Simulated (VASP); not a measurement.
Here is a VASP 6.6.1 calculation.

File INCAR:

```
SYSTEM = InP
ALGO = Normal
EDIFF = 1E-7
EDIFFG = -0.002
ENCUT = 500
GGA = PE
GGA_COMPAT = .FALSE.
IBRION = 2
ISIF = 3
ISMEAR = 0
LASPH = .TRUE.
LCHARG = .FALSE.
LREAL = .FALSE.
LWAVE = .FALSE.
NELM = 120
NELMIN = 4
NSW = 100
PREC = Accurate
SIGMA = 0.02
```

Contents of KPOINTS:

```
k-points
0
G
  10 10 10
  0 0 0
```

File POSCAR:

```
InP
1.0
    0.0000000000      2.9799784699      2.9799784699
    2.9799784699      0.0000000000      2.9799784699
    2.9799784699      2.9799784699      0.0000000000
In P
1 1
Direct
    0.0000000000      0.0000000000      0.0000000000
    0.2500000000      0.2500000000      0.2500000000
```

Potentials or basis: VASP PAW PBE potentials, release 64 (In_d, P).

The run is started by

```console
$ cat potpaw_PBE.64/In_d/POTCAR potpaw_PBE.64/P/POTCAR > POTCAR
$ mpirun -np 1 vasp_std > vasp.out
```

Predict the relaxed cell.

a = 4.213 Å, b = 4.213 Å, c = 4.213 Å, α = 60.00°, β = 60.00°, γ = 60.00°.

Estimate the space group after relaxing (to 0.1 Å).

F-43m (No. 216).

Predict the band gap on the k mesh.

0.44 eV.

Final structure:
```xyz
2
Lattice="0.0000 2.9790 2.9790 2.9790 0.0000 2.9790 2.9790 2.9790 0.0000" Properties=species:S:1:pos:R:3 pbc="T T T"
In    0.0000    0.0000    0.0000
P     1.4895    1.4895    1.4895
```

Caveat: semilocal functionals underestimate gaps, and a narrow one can read as zero; spin-orbit coupling is left out, which moves the levels of the heavy elements.

Cost: the PBE cell relaxation behind this (2 atoms in its input) took 41 s of wall time on one MPI rank of Intel Xeon 8481C. The host was shared with other jobs.
